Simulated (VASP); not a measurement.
A run of VASP 6.6.1 is set up as follows.

Contents of INCAR:

```
PREC = Accurate
ENCUT = 520
EDIFF = 1E-6
ISMEAR = 0
SIGMA = 0.2
LREAL = False
LASPH = True
NELM = 100
ALGO = Normal
ISIF = 2
LWAVE = False
LCHARG = True
GGA = PE
LVHAR = True
NBANDS = 94
KPAR = 4
```

File KPOINTS:

```
regular mesh
0
Gamma
  6 6 4
```

File POSCAR:

```
CrGe4Mo
1.0
   -0.0000044746      0.0009382040      4.6547495936
    2.3276341402     -4.0966237526     -0.0008162638
    6.9796876284      4.0947811608      0.0009247057
Cr Ge Mo
2 8 2
Direct
   -0.0000135092     -0.0000089707      0.0000008454
    0.0000143359      0.5000035597      0.4999970638
    0.0000285161      0.4927945460      0.1691005668
    0.0000283771      0.9927714650      0.6691009419
    0.4999913197      0.7400923745      0.4199672862
    0.4999805698      0.2400879664      0.9199606059
   -0.0000263873      0.0072093106      0.3308980646
   -0.0000287945      0.5072251039      0.8308934888
    0.5000015770      0.7599084897      0.0800356862
    0.5000216091      0.2599116001      0.5800384258
    0.5000045811      0.2500025226      0.2500049491
    0.4999978052      0.7500020320      0.7500020755
```

Potentials or basis: VASP PAW PBE potentials, release 64 (Cr_pv, Ge_d, Mo_sv).

Launch:

```bash
$ cat potpaw_PBE.64/Cr_pv/POTCAR potpaw_PBE.64/Ge_d/POTCAR potpaw_PBE.64/Mo_sv/POTCAR > POTCAR
$ mpirun -np 4 vasp_std > vasp.out
```

What does it give for the pressure?

0.2 GPa.

Predict the largest force.

0.014 eV/Å.

Estimate the band gap on the k mesh.

zero (bands 82 and 83 overlap by 0.40 eV).

Stress tensor (GPa, compression positive):
```
 0.18  0.00  0.00
 0.00  0.26 -0.06
 0.00 -0.06  0.20
```

Caveat: the run has no spin polarisation. Spin polarisation is off, so any magnetic state and its effect on volume and gap are missing.

The PBE single point behind this (12 atoms in its input) needed 8.5 min (wall time) on 4 MPI ranks of Intel Xeon Platinum 8259CL (Skylake/Cascade Lake). The host was shared with other jobs, which can slow a run.
